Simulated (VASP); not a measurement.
# Se: single point with PBEsol

The system is Se.

```
CELL_PARAMETERS angstrom
-1.57164 1.57164 1.57164
1.57164 -1.57164 1.57164
1.57164 1.57164 -1.57164
ATOMIC_POSITIONS crystal
Se 0.00000 0.00000 0.00000
```

This isn't the form of Se at room conditions, which is trigonal, of chains.

```
Program                : VASP 6.6.1
Task                   : single point
Functional             : PBEsol
Potentials or basis    : VASP PAW PBE potentials, release 64 (Se)
Cutoff                 : 500 eV
k mesh                 : 20 × 20 × 20
Occupations            : gaussian, width 0.1 eV
Spin                   : no spin polarisation
Dipole correction      : no
Further INCAR settings : ALGO = Normal; EDIFF = 1e-06; NBANDS = 9
```

The pressure is 30.4 GPa and the band gap on the k mesh is zero (bands 3 and 4 overlap by 10.09 eV).

Levels at points of the mesh, in eV from the Fermi level:
```
           k point  band 1  band 2  band 3  band 4  band 5  band 6  band 7  band 8
(0.00, 0.00, 0.00)  -19.04    4.57    4.57    4.57   13.02   13.02   13.02   15.31
(0.50, 0.00, 0.00)  -13.70   -9.21    0.17    2.93    7.14    7.90   19.00   20.35
(0.50, 0.50, 0.50)   -9.57   -4.46   -4.46   -4.46    2.54    2.54   25.67   25.67
```

It took 18 s on 1 thread of Intel(R) Xeon(R) Processor (Emerald Rapids) (shared host), peak memory 0.15 GiB.

Caveat: the cell stands under pressure; the PAW data sets were made with another functional, which shifts forces and pressure a little.
